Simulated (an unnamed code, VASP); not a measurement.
## Two plane-wave programs on BaTiO3

The input POSCAR:

```
BaTiO3
1.0
    3.9940382582      0.0000000000      0.0000000000
    0.0000000000      3.9940382582      0.0000000000
    0.0000000000      0.0000000000      3.8143065366
Ba Ti O
1 1 3
Direct
    0.5000000000      0.5000000000      0.5000000000
    0.0000000000      0.0000000000      0.0000000000
    0.5000000000      0.0000000000      0.0000000000
    0.0000000000      0.5000000000      0.0000000000
    0.0000000000      0.0000000000      0.5000000000
```

File INCAR.step1:

```
SYSTEM = BaTiO3
PREC = Accurate
ENCUT = 520
ISMEAR = 0
SIGMA = 0.05
LREAL = .FALSE.
LASPH = .TRUE.
NELM = 80
NBANDS = 28
GGA = PE
ALGO = Normal
EDIFF = 1E-4
LWAVE = .TRUE.
LCHARG = .FALSE.
```

INCAR.step2

```
SYSTEM = BaTiO3
PREC = Accurate
ENCUT = 520
EDIFF = 1E-6
ISMEAR = 0
SIGMA = 0.05
LREAL = .FALSE.
LASPH = .TRUE.
NELM = 80
ALGO = Normal
ISIF = 2
LWAVE = .FALSE.
LCHARG = .FALSE.
METAGGA = R2SCAN
LMIXTAU = .TRUE.
NBANDS = 28
ISTART = 1
```

KPOINTS

```
Automatic mesh
0
G
  8 8 8
  0 0 0
```

Input for the unnamed code:

```yaml
crystal:
  lattice:
    - [3.9940382582, 0.0, 0.0]
    - [0.0, 3.9940382582, 0.0]
    - [0.0, 0.0, 3.8143065366]
  atoms:
    - { symbol: Ba, position: [0.5, 0.5, 0.5] }
    - { symbol: Ti, position: [0.0, 0.0, 0.0] }
    - { symbol: O, position: [0.5, 0.0, 0.0] }
    - { symbol: O, position: [0.0, 0.5, 0.0] }
    - { symbol: O, position: [0.0, 0.0, 0.5] }
basis:
  ecutwfc: 500
kpoints:
  mp_grid: { grid: [8, 8, 8] }
hamiltonian:
  xc: r2scan
scf:
  occupations: { method: gaussian, width: 0.05 }
output:
  forces: true
  stress: true
  eigenvalues: true
  write_density: true
  write_potential: true
  elf: true
  volumetric_format: npy
```

Change from the starting cell: strain -0.0450 x Voigt [0, 0, 1, 0, 0, 0], atoms carried along.

Alike in both runs: task single point; functional r2SCAN; k mesh 8 × 8 × 8; occupations gaussian, width 0.05 eV; no spin polarisation.

|  | VASP | unnamed code |
| --- | --- | --- |
| version | VASP 6.6.1 | unnamed code |
| potentials or method | VASP PAW PBE potentials, release 64 (Ba_sv, Ti_sv, O) | scalar-relativistic, plane waves, PAW |
| plane-wave cutoff (eV) | 520 | 500 |
| valence electrons in the cell | 40 | 40 |

VASP gave:

```
gap on the k mesh at the Fermi level (eV)                     : 2.14
least direct gap on the mesh (eV)                             : 2.26
pressure (GPa)                                                : 12.2
traceless stress, the component that is largest in VASP (GPa) : 8.36
```

Task: What did the unnamed code give for the same quantities?

Result: gap on the k mesh at the Fermi level (eV): 2.17; least direct gap on the mesh (eV): 2.24; pressure (GPa): 9.8; traceless stress, the component that is largest in VASP (GPa): 8.09.

VASP's potentials were made for PBE, not for r2SCAN.

Neither program's run includes spin-orbit coupling.

Time and hardware:

- unnamed code: 21 s of wall time on 1 thread of an AMD EPYC (Zen 3), started by `dft run input.yaml --threads 1 --pin off --max-ram 2560MiB --backend cpu --events-out ev --progress --plain --runs-dir out`.

Each time is that of a single run on a shared host, so it is rough. A time includes anything else that the run computed. The unnamed code was a development build.
